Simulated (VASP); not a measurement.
Wanted: the native input for a VASP 6.6.1 run.

- Task: single point
- Functional: PBE
- Potentials or basis: VASP PAW PBE potentials, release 64 (Fe)
- Cutoff: 520 eV
- k mesh: 17 × 17 × 5
- Occupations: fermi-dirac, width 0.1 eV
- Spin: no spin polarisation
- Dipole correction: no
- Further INCAR settings: ALGO = Normal; EDIFF = 1e-06; NBANDS = 24

The structure of Fe lies in POSCAR:

```
Fe
1.0
    2.4178993481      0.0000000000      0.0000000000
   -1.2089496741      2.0939622592      0.0000000000
    0.0000000000      0.0000000000      7.7827644502
Fe
4
Direct
    1.0000000000      1.0000000000      0.0000000000
    0.0000000000      0.0000000000      0.5000000000
    0.3333333333      0.6666666667      0.2500000000
    0.6666666667      0.3333333333      0.7500000000
```

This cell differs from its parent crystal: volume scaled by 0.96.

One way to write it, as run:

INCAR

```
SYSTEM = Fe
PREC = Accurate ; ENCUT = 520
EDIFF = 1E-6 ; ISMEAR = -1
SIGMA = 0.1 ; LREAL = .FALSE.
LASPH = .TRUE. ; NELM = 100
ALGO = Normal ; ISIF = 2
LWAVE = .FALSE. ; LCHARG = .TRUE.
GGA = PE ; LELF = .TRUE.
LVHAR = .TRUE. ; NBANDS = 24
```

KPOINTS

```
Automatic mesh
0
G
  17 17 5
  0 0 0
```

Potentials or basis: VASP PAW PBE potentials, release 64 (Fe).

The run is started by

```bash
$ cat potpaw_PBE.64/Fe/POTCAR > POTCAR
$ mpirun -np 1 vasp_std > vasp.out
```

Results of the run:

The pressure is 12.0 GPa and the band gap on the k mesh is zero (band 16 reaches 8.25 eV, above the bottom of band 17 at 6.44 eV).

Caveat: the run has no spin polarisation.

Wall time 49 s on 1 thread of Intel(R) Xeon(R) 6975P-C (Granite Rapids), on a shared host, peak memory 0.2 GiB.
